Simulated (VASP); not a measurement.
# Li3Mg3B2N6 in VASP: single point with PBEsol

Aim: the single point of Li3Mg3B2N6 with PBEsol.

Program: VASP 6.6.1. These are calculated values, not measurements. Logs are shortened: lines on timing, memory, paths and dates and some standing lists are left out, and cuts for length are marked.

### 1 The cell of the first run

The cell holds a slab with vacuum, 14 atoms: a = 3.779 Å, b = 3.779 Å, c = 25.587 Å, α = 90.00°, β = 90.00°, γ = 90.00°.

### 2 Single point, PBEsol, collinear spin

INCAR

```
PREC     = Accurate       # precision mode
ENCUT    = 520            # plane-wave cutoff, eV
EDIFF    = 1E-7           # SCF threshold, eV
ISMEAR   = 0              # smearing method
SIGMA    = 0.05           # smearing width, eV
LREAL    = False          # projectors in reciprocal space
LASPH    = True           # aspherical terms in the spheres
NELM     = 150            # most SCF steps
ALGO     = Normal         # electronic algorithm
ISIF     = 2              # what is computed and relaxed
LWAVE    = False          # write WAVECAR
LCHARG   = True           # write CHGCAR
ISPIN    = 2              # spin polarisation
MAGMOM   = 1 0 0 0 0 1 1 0 1 1 0 1 0 0 # initial moments
LORBIT   = 11             # projections on sites
LDIPOL   = True         
IDIPOL   = 3            
DIPOL    = 0.5 0.5 0.500
GGA      = PS             # functional
LELF     = True           # ELF
LVHAR    = True         
LVACPOTAV= True         
NBANDS   = 42             # bands
```

KPOINTS

```
regular mesh
0
Gamma
  7 7 1
```

POSCAR

```
Li3Mg3B2N6
1.0
    3.7791680991      0.0000000000      0.0000000000
    0.0000000000      3.7791680991      0.0000000000
    0.0000000000      0.0000000000     25.5870566249
N Li Mg B
6 3 3 2
Direct
    0.5000000000      0.5000000000      0.2931169501
    0.0000000000      0.0000000000      0.3610739756
    0.0000000000      0.0000000000      0.4660214873
    0.5000000000      0.5000000000      0.5339785127
    0.5000000000      0.5000000000      0.6389260244
    0.0000000000      0.0000000000      0.7068830499
    0.0000000000      0.5000000000      0.3270954628
    0.5000000000      0.0000000000      0.5000000000
    0.0000000000      0.5000000000      0.6729045372
    0.5000000000      0.0000000000      0.3270954628
    0.0000000000      0.5000000000      0.5000000000
    0.5000000000      0.0000000000      0.6729045372
    0.0000000000      0.0000000000      0.4135477314
    0.5000000000      0.5000000000      0.5864522686
```

Potentials or basis: VASP PAW PBE potentials, release 64 (N, Li_sv, Mg, B).

Run with:

```
$ cat potpaw_PBE.64/N/POTCAR potpaw_PBE.64/Li_sv/POTCAR potpaw_PBE.64/Mg/POTCAR potpaw_PBE.64/B/POTCAR > POTCAR
$ mpirun -np 1 vasp_std > vasp.out
```

OUTCAR:

```text
PREC = Accurate
   ENCUT = 520
   EDIFF = 1E-7
   ISMEAR = 0
   LREAL = False
   LASPH = True
   NELM = 150
   ISIF = 2
   ISPIN = 2
   LORBIT = 11
   GGA = PS

 ion  position               nearest neighbor table
   1  0.500  0.500  0.293-   7 2.08  10 2.08  10 2.08   7 2.08
   2  0.000  0.000  0.361-  13 1.34  10 2.08   7 2.08   7 2.08  10 2.08
   3  0.000  0.000  0.466-  13 1.34  11 2.08   8 2.08  11 2.08   8 2.08
   4  0.500  0.500  0.534-  14 1.34  11 2.08   8 2.08   8 2.08  11 2.08
   5  0.500  0.500  0.639-  14 1.34  12 2.08   9 2.08  12 2.08   9 2.08
   6  0.000  0.000  0.707-   9 2.08  12 2.08   9 2.08  12 2.08
   7  0.000  0.500  0.327-   1 2.08   1 2.08   2 2.08   2 2.08  10 2.67  10 2.67  10 2.67  10 2.67

   8  0.500  0.000  0.500-   3 2.08   4 2.08   4 2.08   3 2.08  11 2.67  11 2.67  11 2.67  11 2.67

   9  0.000  0.500  0.673-   6 2.08   6 2.08   5 2.08   5 2.08  12 2.67  12 2.67  12 2.67  12 2.67

  10  0.500  0.000  0.327-   1 2.08   1 2.08   2 2.08   2 2.08   7 2.67   7 2.67   7 2.67   7 2.67
                            13 2.91  13 2.91
  11  0.000  0.500  0.500-   3 2.08   4 2.08   3 2.08   4 2.08   8 2.67   8 2.67   8 2.67   8 2.67
                            13 2.91  14 2.91  14 2.91  13 2.91
  12  0.500  0.000  0.673-   6 2.08   6 2.08   5 2.08   5 2.08   9 2.67   9 2.67   9 2.67   9 2.67
                            14 2.91  14 2.91
  13  0.000  0.000  0.414-   2 1.34   3 1.34  10 2.91  11 2.91  11 2.91  10 2.91
  14  0.500  0.500  0.586-   5 1.34   4 1.34  11 2.91  12 2.91  12 2.91  11 2.91

  LATTYP: Found a simple tetragonal cell.
 ALAT       =     3.7791680991
 C/A-ratio  =     6.7705526597

  Lattice vectors:

 A1 = (   3.7791680991,   0.0000000000,   0.0000000000)
 A2 = (   0.0000000000,   3.7791680991,   0.0000000000)
 A3 = (   0.0000000000,   0.0000000000,  25.5870566249)

Analysis of symmetry for initial positions (statically):
=====================================================================
 Subroutine PRICEL returns:
 Original cell was already a primitive cell.

 Routine SETGRP: Setting up the symmetry group for a
 simple tetragonal supercell.

 Subroutine GETGRP returns: Found  8 space group operations
 (whereof  4 operations were pure point group operations)
 out of a pool of 16 trial point group operations.

The static configuration has the point symmetry C_2v.
 The point group associated with its full space group is D_2d.

Analysis of symmetry for dynamics (positions and initial velocities):
=====================================================================
 Subroutine PRICEL returns:
 Original cell was already a primitive cell.

 Routine SETGRP: Setting up the symmetry group for a
 simple tetragonal supercell.

 Subroutine GETGRP returns: Found  8 space group operations
 (whereof  4 operations were pure point group operations)
 out of a pool of 16 trial point group operations.

The dynamic configuration has the point symmetry C_2v.
 The point group associated with its full space group is D_2d.

Analysis of structural, dynamic, and magnetic symmetry:
=====================================================================
 Subroutine PRICEL returns:
 Original cell was already a primitive cell.

 Routine SETGRP: Setting up the symmetry group for a
 simple tetragonal supercell.

 Subroutine GETGRP returns: Found  8 space group operations
 (whereof  4 operations were pure point group operations)
 out of a pool of 16 trial point group operations.

The overall configuration has the point symmetry C_2v.
 The point group associated with its full space group is D_2d.

 Subroutine INISYM returns: Found  8 space group operations
 (whereof  4 operations are pure point group operations),
 and found     1 'primitive' translations

----------------------------------------------------------------------------------------

                                     Primitive cell

  volume of cell :     365.4372

  direct lattice vectors                    reciprocal lattice vectors
     3.779168099  0.000000000  0.000000000     0.264608499  0.000000000  0.000000000
     0.000000000  3.779168099  0.000000000     0.000000000  0.264608499  0.000000000
     0.000000000  0.000000000 25.587056625     0.000000000  0.000000000  0.039082260

  length of vectors
     3.779168099  3.779168099 25.587056625     0.264608499  0.264608499  0.039082260
[... 80 lines left out ...]
 SYSTEM =  unknown system
   PREC   = accura    normal or accurate (medium, high low for compatibility)
   ISTART =      0    job   : 0-new  1-cont  2-samecut
   ICHARG =      2    charge: 1-file 2-atom 10-const
   ISPIN  =      2    spin polarized calculation?
   LNONCOLLINEAR =      F non collinear calculations
   LSORBIT =      F    spin-orbit coupling
   LASPH  =      T    aspherical Exc in radial PAW
   ENCUT  =  520.0 eV  38.22 Ry    6.18 a.u.   7.03  7.03 47.57*2*pi/ulx,y,z
   NELM   =    150;   NELMIN=  2; NELMDL= -5     # of ELM steps
   EDIFF  = 0.1E-06   stopping-criterion for ELM
   LREAL  =      F    real-space projection
   EDIFFG = 0.1E-05   stopping-criterion for IOM
   NSW    =      0    number of steps for IOM
   IBRION =     -1    ionic relax: 0-MD 1-quasi-New 2-CG
   NFREE  =      0    steps in history (QN), initial steepest desc. (CG)
   ISIF   =      2    stress and relaxation
   ISYM   =      2    0-nonsym 1-usesym 2-fastsym
   POTIM  = 0.5000    time-step for ionic-motion
   TEBEG  =    0.0;   TEEND  =   0.0 temperature during run
   PSTRESS=    0.0 pullay stress
   NELECT =      51.0000    total number of electrons
   NUPDOWN=      -1.0000    fix difference up-down
   EMIN   =  10.00;   EMAX   =-10.00  energy-range for DOS
   EFERMI =   0.00;   METHOD = LEGACY
   ISMEAR =     0;   SIGMA  =   0.05  broadening in eV -4-tet -1-fermi 0-gaus
   EFERMI_NEDOS =   21; number of points for ismear=-14 and -15
   IALGO  =     38    algorithm
   IMIX   =      4    mixing-type and parameters
     AMIX     =   0.40;   BMIX     =  1.00
     AMIX_MAG =   1.60;   BMIX_MAG =  1.00
  volume/ion in A,a.u.               =      26.10       176.15
  Fermi-wavevector in a.u.,A,eV,Ry     =   0.849169  1.604696  9.810991  0.721087
  Thomas-Fermi vector in A             =   1.964947
   LORBIT       =     11    0 simple, 1 ext, 2 COOP (PROOUT), +10 PAW based schemes
   GGA     = PS    functional components
   LHFCALC =     F    Hartree Fock is set to
   AEXX    =    0.0000 exact exchange contribution
   IVDW    =     0    specifies the selected vdW correction
   LEPSILON=     F    determine dielectric tensor
   LRPA    =     F    only Hartree local field effects (RPA)
 spin polarized calculation
 Gauss-broadening in eV      SIGMA  =   0.05
  energy-cutoff  :      520.00
  volume of cell :      365.44
 maximum number of plane-waves:      9872
   NGX = 15   NGY = 15   NGZ = 95

 dipolmoment           0.000000      0.000000     -0.000000 electrons x Angstroem

 number of electron      50.9999995 magnetization       3.0000057

 dipolmoment           0.000000      0.000000      0.000000 electrons x Angstroem

 Free energy of the ion-electron system (eV)
  ---------------------------------------------------
  ext. energy  EPLUGINS =         0.00000000
  ---------------------------------------------------
  free energy    TOTEN  =       -82.10650454 eV

  energy without entropy =      -82.10044477  energy(sigma->0) =      -82.10347465

 E-fermi :  -2.4119     XC(G=0):  -4.7341

 val. band max:       -2.4180527104   @ k =   0.2857   0.1429   0.0000
 cond. band min:      -2.3027619755   @ k =   0.4286   0.1429   0.0000
 fundamental gap:      0.1152907348
 Fermi energy:        -2.4118685749

 spin component 1

 k-point     1 :       0.0000    0.0000    0.0000
  band No.  band energies     occupation
      1     -46.0711      1.00000
      2     -45.8385      1.00000
      3     -45.8385      1.00000
      4     -17.5626      1.00000
      5     -17.3595      1.00000
      6     -16.9756      1.00000
[... 389 lines left out ...]
     36       4.4313      0.00000
     37       4.5473      0.00000
 Fermi energy:        -2.4118685749

 spin component 2

 k-point     1 :       0.0000    0.0000    0.0000
  band No.  band energies     occupation
      1     -46.0701      1.00000
      2     -45.8204      1.00000
      3     -45.8204      1.00000
      4     -17.5230      1.00000
      5     -17.2843      1.00000
      6     -16.8898      1.00000
[... 389 lines left out ...]
     36       4.8006      0.00000
     37       4.9146      0.00000
 [bands above 37 left out]

------------------------ aborting loop because EDIFF is reached ----------------------------------------

  FORCE on cell =-STRESS in cart. coord.  units (eV):
  Direction    XX          YY          ZZ          XY          YZ          ZX
  --------------------------------------------------------------------------------------
  -------------------------------------------------------------------------------------
  Total        1.3013532      1.3013532     -0.5328337      0.0000000      0.0000000      0.0000000
  in kB        5.7054910      5.7054910     -2.3360898      0.0000000      0.0000000      0.0000000
  external PRESSURE =       3.0249641 kB  Pullay stress =       0.0000000 kB

 VOLUME and BASIS-vectors are now :
 -----------------------------------------------------------------------------
  energy-cutoff  :      520.00
  volume of cell :      365.44
      direct lattice vectors                 reciprocal lattice vectors
     3.779168099  0.000000000  0.000000000     0.264608499  0.000000000  0.000000000
     0.000000000  3.779168099  0.000000000     0.000000000  0.264608499  0.000000000
     0.000000000  0.000000000 25.587056625     0.000000000  0.000000000  0.039082260

 POSITION                                       TOTAL-FORCE (eV/Angst)
 -----------------------------------------------------------------------------------
      1.88958      1.88958      7.50000         0.000000      0.000000      0.907852
      0.00000      0.00000      9.23882         0.000000      0.000000      0.230154
      0.00000      0.00000     11.92412         0.000000      0.000000      0.036200
      1.88958      1.88958     13.66294         0.000000      0.000000     -0.036200
      1.88958      1.88958     16.34824         0.000000      0.000000     -0.230154
      0.00000      0.00000     18.08706         0.000000      0.000000     -0.907852
      0.00000      1.88958      8.36941         0.000000      0.000000     -0.216200
      1.88958      0.00000     12.79353         0.000000      0.000000     -0.000000
      0.00000      1.88958     17.21765         0.000000      0.000000      0.216200
      1.88958      0.00000      8.36941         0.000000      0.000000     -1.085693
      0.00000      1.88958     12.79353         0.000000      0.000000     -0.000000
      1.88958      0.00000     17.21765         0.000000      0.000000      1.085693
      0.00000      0.00000     10.58147         0.000000      0.000000      0.134107
      1.88958      1.88958     15.00559         0.000000      0.000000     -0.134107
 -----------------------------------------------------------------------------------
    total drift:                                0.000000      0.000000      0.000000

  FREE ENERGIE OF THE ION-ELECTRON SYSTEM (eV)
  ---------------------------------------------------
  free  energy   TOTEN  =       -82.1065045363 eV

  energy  without entropy=      -82.1004447714  energy(sigma->0) =      -82.10347465

 vacuum level on the upper side and lower side of the slab         3.730         3.730

 total charge

# of ion       s       p       d       tot
------------------------------------------
    1        1.274   2.243   0.000   3.516
    2        1.237   2.600   0.000   3.837
    3        1.230   2.616   0.000   3.846
    4        1.230   2.616   0.000   3.846
    5        1.237   2.600   0.000   3.837
    6        1.274   2.243   0.000   3.516
    7        2.032   0.079   0.000   2.111
    8        2.030   0.080   0.000   2.110
    9        2.032   0.079   0.000   2.111
   10        0.179   0.188   0.063   0.431
   11        0.170   0.181   0.064   0.415
   12        0.179   0.188   0.063   0.431
   13        0.815   1.407   0.000   2.222
   14        0.815   1.407   0.000   2.222
--------------------------------------------------
tot         15.735  18.525   0.191  34.451

 magnetization (x)

# of ion       s       p       d       tot
------------------------------------------
    1        0.028   0.834   0.000   0.863
    2        0.003   0.052   0.000   0.055
    3        0.000   0.009   0.000   0.009
    4        0.000   0.009   0.000   0.009
    5        0.003   0.052   0.000   0.055
    6        0.028   0.834   0.000   0.863
    7        0.001   0.010   0.000   0.010
    8        0.000   0.000   0.000   0.001
    9        0.001   0.010   0.000   0.010
   10       -0.004  -0.000   0.006   0.003
   11        0.000   0.000   0.000   0.001
   12       -0.004  -0.000   0.006   0.003
   13       -0.000   0.003   0.000   0.002
   14       -0.000   0.003   0.000   0.002
--------------------------------------------------
tot          0.058   1.815   0.013   1.887
```

Run time: 18 min. Hardware: 1 thread of Intel Xeon Platinum 8259CL at 2.50GHz (Skylake/Cascade Lake), shared host; peak memory 0.64 GiB.

What came out:

```yaml
Free_energy: -82.1065 eV
Largest_force: 1.086 eV/Å
Band_gap_on_the_k_mesh: zero (filled and empty bands overlap)
Net_moment: 3.00 μB per cell
Site_moments: N +0.86, +0.06, +0.01 (each value once); Li +0.01, +0.00 (each value once); Mg +0.00; B +0.00 μB
Valence_electrons_inside_the_program's_atomic_spheres: N 3.52, 3.84, 3.85 (each value once); Li 2.11; Mg 0.43, 0.41 (each value once); B 2.22
```

Forces on the atoms (eV/Å):
```
N    0.000  0.000  0.908
N    0.000  0.000  0.230
N    0.000  0.000  0.036
N    0.000  0.000 -0.036
N    0.000  0.000 -0.230
N    0.000  0.000 -0.908
Li   0.000  0.000 -0.216
Li   0.000  0.000  0.000
Li   0.000  0.000  0.216
Mg   0.000  0.000 -1.086
Mg   0.000  0.000  0.000
Mg   0.000  0.000  1.086
B    0.000  0.000  0.134
B    0.000  0.000 -0.134
```

Levels at points of the mesh, in eV from the Fermi level:
Spin up:
```csv
k point,band 23,band 24,band 25,band 26,band 27,band 28,band 29,band 30,band 31,band 32
"(0.00, 0.00, 0.00)",-1.65,-0.98,-0.98,-0.65,-0.65,1.95,2.40,4.74,4.79,5.34
```
Spin down:
| k point | band 21 | band 22 | band 23 | band 24 | band 25 | band 26 | band 27 | band 28 |
| --- | --- | --- | --- | --- | --- | --- | --- | --- |
| (0.00, 0.00, 0.00) | -1.34 | -0.03 | -0.03 | 0.18 | 0.23 | 0.41 | 0.41 | 2.18 |

Caveat: the cutoff is under 1.25 times the usual one of these potentials, so pressure, stress and relaxed cells hold a basis-set (Pulay) error; the PAW data sets were made with another functional, which shifts forces and pressure a little.

The gap in the log of VASP goes by the Fermi energy; the results here count the filled bands.